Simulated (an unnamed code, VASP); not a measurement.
Two plane-wave programs on NaEuC4

```
CELL_PARAMETERS angstrom
-2.90533 2.90533 4.51252
2.90533 -2.90533 4.51252
2.90533 2.90533 -4.51252
ATOMIC_POSITIONS crystal
Na 0.00000 0.00000 0.00000
Eu 0.50000 0.50000 0.00000
C 0.00000 0.60805 0.60805
C 0.00000 0.39195 0.39195
C 0.60805 0.00000 0.60805
C 0.39195 0.00000 0.39195
```

Alike in both runs: functional PBE; k mesh 4 × 4 × 4; occupations gaussian, width 0.1 eV; collinear spin.

The unnamed code relaxed the structure, and its values are those at the end. VASP's run is a single point on that final structure, the one shown.

```csv
,VASP,unnamed code
version,VASP 6.6.1,unnamed code
potentials or method,"VASP PAW PBE potentials, release 64 (Na_pv, Eu, C)","scalar-relativistic, plane waves, PAW"
plane-wave cutoff (eV),520,420
valence electrons in the cell,40,42
```

```csv
,VASP,unnamed code,unnamed code less VASP
gap on the k mesh at the Fermi level (eV),none,none,-
pressure (GPa),0.1,0.0,-0.06
rms of the force components (eV/Å),0.050,0.004,-0.0459
net moment per atom (μB),1.06,1.07,+0.005
size of the moment on the site where the two differ most (μB),6.49,6.67,+0.182
```

Site moments also hang on the region over which each program counts them. A gap of «none» marks a metal or a gap that the smearing closes. With one functional, cell and mesh, what is left measures potentials, basis and numerics. VASP's potentials hold 40 valence electrons a cell and the unnamed code's 42, so a difference there can come from the potentials and not from the codes.

The k mesh is coarse, so the values compare programs but aren't converged. Spin-orbit coupling is off throughout.

Time and hardware:

- unnamed code: 138 s of wall time on 1 thread of an Arm Neoverse V2, started by `dft run input.yaml --threads 1 --pin off --max-ram 2560MiB --backend cpu --events-out ev --progress --plain --runs-dir out`.

Each run was timed once on a host shared with other jobs, which can slow it. The unnamed code's time covers its whole relaxation, of 18 steps. The unnamed code was a development build. These times show the scale of the cost.
